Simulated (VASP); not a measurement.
# N in VASP: single point with PBE

Aim: the single point of N with PBE.

Program: VASP 6.6.1. These are calculated values, not measurements. Logs are shortened: lines on timing, memory, paths and dates and some standing lists are left out, and cuts for length are marked.

**1. The cell of the first run**

The cell holds a cluster in a box, 1 atom: a = 9.000 Å, b = 9.350 Å, c = 9.700 Å, α = 90.00°, β = 90.00°, γ = 90.00°.

**2. Single point, PBE, collinear spin, ferromagnetic start**

File INCAR:

```
ALGO     = Normal         # electronic algorithm
EDIFF    = 1E-6           # SCF threshold, eV
ENCUT    = 520            # plane-wave cutoff, eV
GGA      = PE             # functional
GGA_COMPAT= False        
ISIF     = 2              # what is computed and relaxed
ISMEAR   = 0              # smearing method
ISPIN    = 2              # spin polarisation
LASPH    = True           # aspherical terms in the spheres
LCHARG   = False          # write CHGCAR
LORBIT   = 11             # projections on sites
LREAL    = False          # projectors in reciprocal space
LWAVE    = False          # write WAVECAR
MAGMOM   = 3              # initial moments
NBANDS   = 12             # bands
NELM     = 200            # most SCF steps
NUPDOWN  = 3.0            # fixed moment
PREC     = Accurate       # precision mode
SIGMA    = 0.01           # smearing width, eV
```

File KPOINTS:

```
k-points
0
Gamma
  1 1 1
```

File POSCAR:

```
N
1.0
    9.0000000000      0.0000000000      0.0000000000
    0.0000000000      9.3500000000      0.0000000000
    0.0000000000      0.0000000000      9.7000000000
N
1
Direct
    0.5000000000      0.5000000000      0.5000000000
```

Potentials or basis: VASP PAW PBE potentials, release 64 (N).

The run is started by

```
$ cat potpaw_PBE.64/N/POTCAR > POTCAR
$ mpirun -np 1 vasp_gam > vasp.out
```

OUTCAR:

```text
EDIFF = 1E-6
   ENCUT = 520
   GGA = PE
   ISIF = 2
   ISMEAR = 0
   ISPIN = 2
   LASPH = True
   LORBIT = 11
   LREAL = False
   NELM = 200
   NUPDOWN = 3.0
   PREC = Accurate

 ion  position               nearest neighbor table
   1  0.500  0.500  0.500-

  LATTYP: Found a simple orthorhombic cell.
 ALAT       =     9.0000000000
 B/A-ratio  =     1.0388888889
 C/A-ratio  =     1.0777777778

  Lattice vectors:

 A1 = (   9.0000000000,   0.0000000000,   0.0000000000)
 A2 = (   0.0000000000,   9.3500000000,   0.0000000000)
 A3 = (   0.0000000000,   0.0000000000,   9.7000000000)

Analysis of symmetry for initial positions (statically):
=====================================================================
 Subroutine PRICEL returns:
 Original cell was already a primitive cell.

 Routine SETGRP: Setting up the symmetry group for a
 simple orthorhombic supercell.

 Subroutine GETGRP returns: Found  8 space group operations
 (whereof  8 operations were pure point group operations)
 out of a pool of  8 trial point group operations.

The static configuration has the point symmetry D_2h.

Analysis of symmetry for dynamics (positions and initial velocities):
=====================================================================
 Subroutine PRICEL returns:
 Original cell was already a primitive cell.

 Routine SETGRP: Setting up the symmetry group for a
 simple orthorhombic supercell.

 Subroutine GETGRP returns: Found  8 space group operations
 (whereof  8 operations were pure point group operations)
 out of a pool of  8 trial point group operations.

The dynamic configuration has the point symmetry D_2h.

Analysis of structural, dynamic, and magnetic symmetry:
=====================================================================
 Subroutine PRICEL returns:
 Original cell was already a primitive cell.

 Routine SETGRP: Setting up the symmetry group for a
 simple orthorhombic supercell.

 Subroutine GETGRP returns: Found  8 space group operations
 (whereof  8 operations were pure point group operations)
 out of a pool of  8 trial point group operations.

The overall configuration has the point symmetry D_2h.

 Subroutine INISYM returns: Found  8 space group operations
 (whereof  8 operations are pure point group operations),
 and found     1 'primitive' translations

----------------------------------------------------------------------------------------

                                     Primitive cell

  volume of cell :     816.2550

  direct lattice vectors                    reciprocal lattice vectors
     9.000000000  0.000000000  0.000000000     0.111111111  0.000000000  0.000000000
     0.000000000  9.350000000  0.000000000     0.000000000  0.106951872  0.000000000
     0.000000000  0.000000000  9.700000000     0.000000000  0.000000000  0.103092784

  length of vectors
     9.000000000  9.350000000  9.700000000     0.111111111  0.106951872  0.103092784

  position of ions in fractional coordinates (direct lattice)
     0.500000000  0.500000000  0.500000000

  ion indices of the primitive-cell ions
   primitive index   ion index
                 1           1

----------------------------------------------------------------------------------------

 KPOINTS: k-points

Automatic generation of k-mesh.
 Grid dimensions read from file:
 generate k-points for:    1    1    1

 Generating k-lattice:

  Cartesian coordinates                     Fractional coordinates (reciprocal lattice)
     0.111111111  0.000000000  0.000000000     1.000000000  0.000000000  0.000000000
     0.000000000  0.106951872  0.000000000     0.000000000  1.000000000  0.000000000
     0.000000000  0.000000000  0.103092784     0.000000000  0.000000000  1.000000000

  Length of vectors
     0.111111111  0.106951872  0.103092784

  Shift w.r.t. Gamma in fractional coordinates (k-lattice)
     0.000000000  0.000000000  0.000000000

 Subroutine IBZKPT returns following result:
 ===========================================

 Found      1 irreducible k-points:

 Following reciprocal coordinates:
            Coordinates               Weight
  0.000000  0.000000  0.000000      1.000000
   k-points           NKPTS =      1   k-points in BZ     NKDIM =      1   number of bands    NBANDS=     12
   number of dos      NEDOS =    301   number of ions     NIONS =      1
   total plane-waves  NPLWV = 352800
   dimension x,y,z NGX =    70 NGY =   70 NGZ =   72
   dimension x,y,z NGXF=   140 NGYF=  140 NGZF=  144
   ions per type =               1
   NGX,Y,Z   is equivalent  to a cutoff of  12.93, 12.45, 12.34 a.u.
   NGXF,Y,Z  is equivalent  to a cutoff of  25.86, 24.89, 24.68 a.u.
 SYSTEM =  unknown system
   PREC   = accura    normal or accurate (medium, high low for compatibility)
   ISTART =      0    job   : 0-new  1-cont  2-samecut
   ICHARG =      2    charge: 1-file 2-atom 10-const
   ISPIN  =      2    spin polarized calculation?
   LNONCOLLINEAR =      F non collinear calculations
   LSORBIT =      F    spin-orbit coupling
   LASPH  =      T    aspherical Exc in radial PAW
   ENCUT  =  520.0 eV  38.22 Ry    6.18 a.u.  16.73 17.38 18.04*2*pi/ulx,y,z
   NELM   =    200;   NELMIN=  2; NELMDL= -5     # of ELM steps
   EDIFF  = 0.1E-05   stopping-criterion for ELM
   LREAL  =      F    real-space projection
   EDIFFG = 0.1E-04   stopping-criterion for IOM
   NSW    =      0    number of steps for IOM
   IBRION =     -1    ionic relax: 0-MD 1-quasi-New 2-CG
   NFREE  =      0    steps in history (QN), initial steepest desc. (CG)
   ISIF   =      2    stress and relaxation
   ISYM   =      2    0-nonsym 1-usesym 2-fastsym
   POTIM  = 0.5000    time-step for ionic-motion
   TEBEG  =    0.0;   TEEND  =   0.0 temperature during run
   PSTRESS=    0.0 pullay stress
   NELECT =       5.0000    total number of electrons
   NUPDOWN=       3.0000    fix difference up-down
   EMIN   =  10.00;   EMAX   =-10.00  energy-range for DOS
   EFERMI =   0.00;   METHOD = LEGACY
   ISMEAR =     0;   SIGMA  =   0.01  broadening in eV -4-tet -1-fermi 0-gaus
   EFERMI_NEDOS =   21; number of points for ismear=-14 and -15
   IALGO  =     38    algorithm
   IMIX   =      4    mixing-type and parameters
     AMIX     =   0.40;   BMIX     =  1.00
     AMIX_MAG =   1.60;   BMIX_MAG =  1.00
  volume/ion in A,a.u.               =     816.25      5508.36
  Fermi-wavevector in a.u.,A,eV,Ry     =   0.299541  0.566050  1.220780  0.089725
  Thomas-Fermi vector in A             =   1.167030
   LORBIT       =     11    0 simple, 1 ext, 2 COOP (PROOUT), +10 PAW based schemes
   GGA     = PE    functional components
   LHFCALC =     F    Hartree Fock is set to
   AEXX    =    0.0000 exact exchange contribution
   IVDW    =     0    specifies the selected vdW correction
   LEPSILON=     F    determine dielectric tensor
   LRPA    =     F    only Hartree local field effects (RPA)
 spin polarized calculation
 Gauss-broadening in eV      SIGMA  =   0.01
  energy-cutoff  :      520.00
  volume of cell :      816.25
 maximum number of plane-waves:     10992
 NGX is ok and might be reduce to    70

 number of electron       5.0000000 magnetization       2.9999999

 Free energy of the ion-electron system (eV)
  ---------------------------------------------------
  ext. energy  EPLUGINS =         0.00000000
  ---------------------------------------------------
  free energy    TOTEN  =        -3.12387053 eV

  energy without entropy =       -3.12387053  energy(sigma->0) =       -3.12387053

 E-fermi : -15.0965     XC(G=0):  -0.5064

 val. band max:       -8.1941467571   @ k =   0.0000   0.0000   0.0000
 cond. band min:      -4.0259541800   @ k =   0.0000   0.0000   0.0000
 fundamental gap:      4.1681925771
 Fermi energy:        -8.1126095851

 spin component 1

 k-point     1 :       0.0000    0.0000    0.0000
  band No.  band energies     occupation
      1     -19.7759      1.00000
      2      -8.1942      1.00000
      3      -8.1942      1.00000
      4      -8.1941      1.00000
      5      -0.4851      0.00000
      6       1.1253      0.00000
      7       1.2281      0.00000
      8       1.2290      0.00000
      9       1.3483      0.00000
     10       1.4446      0.00000
     11       1.5583      0.00000
     12       2.7450      0.00000
 Fermi energy:       -15.0964580598

 spin component 2

 k-point     1 :       0.0000    0.0000    0.0000
  band No.  band energies     occupation
      1     -15.1988      1.00000
      2      -4.0260      0.00000
      3      -4.0257      0.00000
      4      -4.0253      0.00000
      5      -0.0334      0.00000
      6       1.5899      0.00000
      7       1.6033      0.00000
      8       1.7199      0.00000
      9       1.7216      0.00000
     10       1.8551      0.00000
     11       1.8552      0.00000
     12       3.1721      0.00000

------------------------ aborting loop because EDIFF is reached ----------------------------------------

  FORCE on cell =-STRESS in cart. coord.  units (eV):
  Direction    XX          YY          ZZ          XY          YZ          ZX
  --------------------------------------------------------------------------------------
  -------------------------------------------------------------------------------------
  Total       -0.0156603     -0.0161333     -0.0165808     -0.0000000      0.0000000      0.0000000
  in kB       -0.0307386     -0.0316671     -0.0325455     -0.0000000      0.0000000      0.0000000
  external PRESSURE =      -0.0316504 kB  Pullay stress =       0.0000000 kB

 VOLUME and BASIS-vectors are now :
 -----------------------------------------------------------------------------
  energy-cutoff  :      520.00
  volume of cell :      816.25
      direct lattice vectors                 reciprocal lattice vectors
     9.000000000  0.000000000  0.000000000     0.111111111  0.000000000  0.000000000
     0.000000000  9.350000000  0.000000000     0.000000000  0.106951872  0.000000000
     0.000000000  0.000000000  9.700000000     0.000000000  0.000000000  0.103092784

 POSITION                                       TOTAL-FORCE (eV/Angst)
 -----------------------------------------------------------------------------------
      4.50000      4.67500      4.85000         0.000000      0.000000      0.000000
 -----------------------------------------------------------------------------------
    total drift:                                0.000000     -0.000000      0.000000

  FREE ENERGIE OF THE ION-ELECTRON SYSTEM (eV)
  ---------------------------------------------------
  free  energy   TOTEN  =        -3.1238705277 eV

  energy  without entropy=       -3.1238705277  energy(sigma->0) =       -3.12387053

 total charge

# of ion       s       p       d       tot
------------------------------------------
    1        1.364   1.907   0.000   3.271

 magnetization (x)

# of ion       s       p       d       tot
------------------------------------------
    1        0.039   1.907   0.000   1.946
```

Wall time 72 s (1 thread of AMD EPYC 7R13 (Zen 3), shared host); peak memory 0.86 GiB.

Results:

```
Free energy                                           : -3.1239 eV
Net moment                                            : 3.00 μB per cell
Site moments                                          : N +1.95 μB
Valence electrons inside the program's atomic spheres : N 3.27
```

Caveat: the total moment is fixed, so each spin has its own Fermi level and the state may be an excited one.
